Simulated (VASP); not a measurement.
Write the native input for VASP 6.6.1 that does the following.

```
Task                   : single point
Functional             : r2SCAN
Potentials or basis    : VASP PAW PBE potentials, release 64 (Al, N)
Cutoff                 : 520 eV
k mesh                 : 1 × 1 × 1, shifted
Occupations            : fermi-dirac, width 0.05 eV
Spin                   : no spin polarisation
Dipole correction      : no
Further INCAR settings : LREAL = Auto; ALGO = Normal; EDIFF = 1e-07; NBANDS = 246; ISYM = 0
```

The system is AlN.

```
CELL_PARAMETERS angstrom
9.34145 0.00000 0.00000
0.00000 10.78657 0.00000
0.00000 0.00000 9.96706
ATOMIC_POSITIONS crystal
Al 0.15828 0.07933 0.24297
Al 0.17060 0.08238 0.74708
Al 0.99756 0.33536 0.25103
Al 0.00001 0.32870 0.75438
Al 0.50309 0.08407 0.24806
Al 0.50366 0.08546 0.74963
Al 0.33205 0.33408 0.24690
Al 0.33115 0.33181 0.74750
Al 0.16418 0.57823 0.24666
Al 0.16953 0.58491 0.75300
Al 0.98991 0.83386 0.24861
Al 0.00481 0.83518 0.75169
Al 0.82771 0.08470 0.25147
Al 0.83190 0.08283 0.74665
Al 0.66267 0.33420 0.24852
Al 0.67227 0.33535 0.75148
Al 0.49750 0.58187 0.24764
Al 0.49560 0.58178 0.75053
Al 0.33238 0.83209 0.25050
Al 0.32710 0.83220 0.74627
Al 0.83017 0.58257 0.24460
Al 0.83045 0.57865 0.74630
Al 0.67017 0.83198 0.24856
Al 0.66498 0.83791 0.74702
Al 0.00456 0.16933 0.50102
Al 0.00196 0.16581 0.00202
Al 0.33940 0.16154 0.49657
Al 0.33741 0.17217 0.00106
Al 0.15979 0.41557 0.49657
Al 0.17012 0.41842 0.00344
Al 0.00090 0.66929 0.50406
Al 0.99999 0.66350 0.99471
Al 0.66234 0.16714 0.51132
Al 0.67054 0.16831 0.00083
Al 0.49835 0.41064 0.49939
Al 0.50997 0.41859 0.99803
Al 0.33034 0.66330 0.50345
Al 0.33635 0.66953 0.99744
Al 0.17189 0.90738 0.49946
Al 0.17033 0.91627 0.99925
Al 0.83301 0.41102 0.50248
Al 0.83781 0.41785 0.99560
Al 0.67118 0.66436 0.49806
Al 0.67110 0.66981 0.99754
Al 0.49459 0.92249 0.49993
Al 0.49616 0.91053 0.99583
Al 0.83220 0.92765 0.49824
Al 0.82995 0.91482 0.00066
N 0.00206 0.16429 0.19009
N 0.00796 0.16724 0.68748
N 0.33411 0.16225 0.18941
N 0.32772 0.16438 0.68460
N 0.17722 0.41956 0.18968
N 0.16707 0.41196 0.68075
N 0.99649 0.67313 0.18489
N 0.00784 0.67009 0.68541
N 0.66721 0.16895 0.19109
N 0.66459 0.16361 0.69113
N 0.50233 0.41655 0.18860
N 0.49966 0.41593 0.68662
N 0.34176 0.67249 0.18645
N 0.33156 0.66755 0.69714
N 0.16219 0.92519 0.18751
N 0.16203 0.91164 0.68710
N 0.83676 0.42626 0.19023
N 0.82959 0.40787 0.68759
N 0.67326 0.67048 0.18594
N 0.66566 0.67062 0.68410
N 0.49144 0.91244 0.18386
N 0.50039 0.91800 0.69115
N 0.83464 0.92046 0.18558
N 0.83396 0.91948 0.69018
N 0.16585 0.08699 0.43880
N 0.16125 0.08227 0.93647
N 0.00247 0.33560 0.44092
N 0.00267 0.33750 0.93773
N 0.50155 0.08134 0.43743
N 0.49736 0.08569 0.94084
N 0.33570 0.33528 0.43779
N 0.33247 0.33922 0.93691
N 0.16530 0.58839 0.44263
N 0.16888 0.58508 0.93929
N 0.00368 0.83574 0.44749
N 0.00040 0.83851 0.94542
N 0.83012 0.08618 0.44110
N 0.82690 0.08193 0.94442
N 0.66349 0.34017 0.43704
N 0.66100 0.33439 0.94353
N 0.49910 0.57956 0.44293
N 0.49134 0.58405 0.93683
N 0.33477 0.83852 0.43894
N 0.33437 0.82670 0.93920
N 0.83568 0.57437 0.43089
N 0.83934 0.57772 0.94756
N 0.66190 0.83753 0.43786
N 0.67311 0.83599 0.94456
```

One way to write it, as run:

POSCAR

```
AlN
1.0
    9.3414480000      0.0000000000      0.0000000000
    0.0000000000     10.7865750000      0.0000000000
    0.0000000000      0.0000000000      9.9670570000
Al N
48 48
Direct
    0.1582840000      0.0793280000      0.2429660000
    0.1706040000      0.0823850000      0.7470810000
    0.9975560000      0.3353630000      0.2510260000
    0.0000080000      0.3287040000      0.7543770000
    0.5030870000      0.0840710000      0.2480630000
    0.5036600000      0.0854630000      0.7496320000
    0.3320540000      0.3340820000      0.2469040000
    0.3311530000      0.3318110000      0.7474960000
    0.1641820000      0.5782290000      0.2466600000
    0.1695330000      0.5849140000      0.7530030000
    0.9899150000      0.8338550000      0.2486110000
    0.0048080000      0.8351800000      0.7516940000
    0.8277080000      0.0846990000      0.2514720000
    0.8319000000      0.0828340000      0.7466530000
    0.6626690000      0.3342030000      0.2485190000
    0.6722670000      0.3353500000      0.7514850000
    0.4975040000      0.5818660000      0.2476410000
    0.4956040000      0.5817850000      0.7505330000
    0.3323830000      0.8320870000      0.2505020000
    0.3271050000      0.8321960000      0.7462710000
    0.8301740000      0.5825680000      0.2445950000
    0.8304490000      0.5786540000      0.7463000000
    0.6701710000      0.8319840000      0.2485640000
    0.6649830000      0.8379130000      0.7470170000
    0.0045550000      0.1693340000      0.5010220000
    0.0019610000      0.1658050000      0.0020250000
    0.3394020000      0.1615360000      0.4965660000
    0.3374050000      0.1721680000      0.0010570000
    0.1597900000      0.4155720000      0.4965740000
    0.1701210000      0.4184240000      0.0034360000
    0.0008980000      0.6692900000      0.5040550000
    0.9999920000      0.6635030000      0.9947100000
    0.6623400000      0.1671410000      0.5113230000
    0.6705360000      0.1683100000      0.0008260000
    0.4983490000      0.4106450000      0.4993900000
    0.5099660000      0.4185870000      0.9980290000
    0.3303410000      0.6633040000      0.5034460000
    0.3363500000      0.6695340000      0.9974360000
    0.1718940000      0.9073770000      0.4994610000
    0.1703260000      0.9162680000      0.9992470000
    0.8330080000      0.4110160000      0.5024810000
    0.8378150000      0.4178480000      0.9956040000
    0.6711760000      0.6643620000      0.4980610000
    0.6711000000      0.6698110000      0.9975400000
    0.4945900000      0.9224910000      0.4999320000
    0.4961600000      0.9105280000      0.9958290000
    0.8321990000      0.9276490000      0.4982410000
    0.8299480000      0.9148200000      0.0006610000
    0.0020600000      0.1642860000      0.1900890000
    0.0079570000      0.1672390000      0.6874810000
    0.3341120000      0.1622510000      0.1894120000
    0.3277250000      0.1643840000      0.6845970000
    0.1772160000      0.4195630000      0.1896790000
    0.1670730000      0.4119580000      0.6807520000
    0.9964860000      0.6731280000      0.1848920000
    0.0078360000      0.6700910000      0.6854070000
    0.6672110000      0.1689460000      0.1910940000
    0.6645900000      0.1636110000      0.6911280000
    0.5023330000      0.4165510000      0.1885950000
    0.4996610000      0.4159330000      0.6866210000
    0.3417600000      0.6724930000      0.1864470000
    0.3315610000      0.6675500000      0.6971370000
    0.1621930000      0.9251900000      0.1875110000
    0.1620300000      0.9116370000      0.6871010000
    0.8367560000      0.4262620000      0.1902290000
    0.8295920000      0.4078660000      0.6875850000
    0.6732580000      0.6704800000      0.1859430000
    0.6656610000      0.6706210000      0.6841040000
    0.4914360000      0.9124370000      0.1838590000
    0.5003900000      0.9180050000      0.6911500000
    0.8346390000      0.9204650000      0.1855790000
    0.8339620000      0.9194790000      0.6901810000
    0.1658540000      0.0869910000      0.4388040000
    0.1612460000      0.0822670000      0.9364750000
    0.0024700000      0.3356010000      0.4409220000
    0.0026750000      0.3374960000      0.9377350000
    0.5015470000      0.0813360000      0.4374290000
    0.4973570000      0.0856880000      0.9408420000
    0.3356950000      0.3352840000      0.4377920000
    0.3324680000      0.3392190000      0.9369110000
    0.1652960000      0.5883850000      0.4426330000
    0.1688770000      0.5850830000      0.9392850000
    0.0036850000      0.8357400000      0.4474860000
    0.0003980000      0.8385110000      0.9454190000
    0.8301180000      0.0861800000      0.4411040000
    0.8269030000      0.0819320000      0.9444210000
    0.6634890000      0.3401680000      0.4370420000
    0.6609970000      0.3343890000      0.9435310000
    0.4990970000      0.5795630000      0.4429250000
    0.4913380000      0.5840460000      0.9368250000
    0.3347720000      0.8385170000      0.4389370000
    0.3343670000      0.8267020000      0.9391950000
    0.8356820000      0.5743690000      0.4308930000
    0.8393380000      0.5777240000      0.9475590000
    0.6618980000      0.8375260000      0.4378630000
    0.6731110000      0.8359860000      0.9445590000
```

INCAR.step1

```
SYSTEM = AlN
PREC = Accurate
ENCUT = 520
ISMEAR = -1
SIGMA = 0.05
LREAL = Auto
LASPH = .True.
NELM = 60
ISYM = 0
NBANDS = 246
GGA = PE
ALGO = Normal
EDIFF = 1E-4
LWAVE = .True.
LCHARG = .False.
```

INCAR.step2

```
SYSTEM = AlN
PREC = Accurate
ENCUT = 520
EDIFF = 1E-7
ISMEAR = -1
SIGMA = 0.05
LREAL = Auto
LASPH = .True.
NELM = 60
ALGO = Normal
ISIF = 2
LWAVE = .False.
LCHARG = .False.
METAGGA = R2SCAN
LMIXTAU = .True.
ISYM = 0
NBANDS = 246
ISTART = 1
```

KPOINTS

```
Automatic mesh
0
Gamma
  1 1 1
  0.25 0.25 0.25
```

Potentials or basis: VASP PAW PBE potentials, release 64 (Al, N).

Launch:

```bash
$ cat potpaw_PBE.64/Al/POTCAR potpaw_PBE.64/N/POTCAR > POTCAR
$ cp INCAR.step1 INCAR
$ mpirun -np 1 vasp_std > vasp.out
$ cp INCAR.step2 INCAR
$ mpirun -np 1 vasp_std > vasp.out
```

Results of the run:

```json
{"Pressure": "0.0 GPa", "Largest force": "3.285 eV/Å", "Band gap on the k mesh": "5.50 eV"}
```

Caveat: the PAW data sets were made with another functional, which shifts forces and pressure a little; a shifted mesh leaves out Γ, where band edges can lie.

It took 3 h on 1 thread of Oxide Virtual Turin-like Processor, on a shared host, peak memory 1.4 GiB.
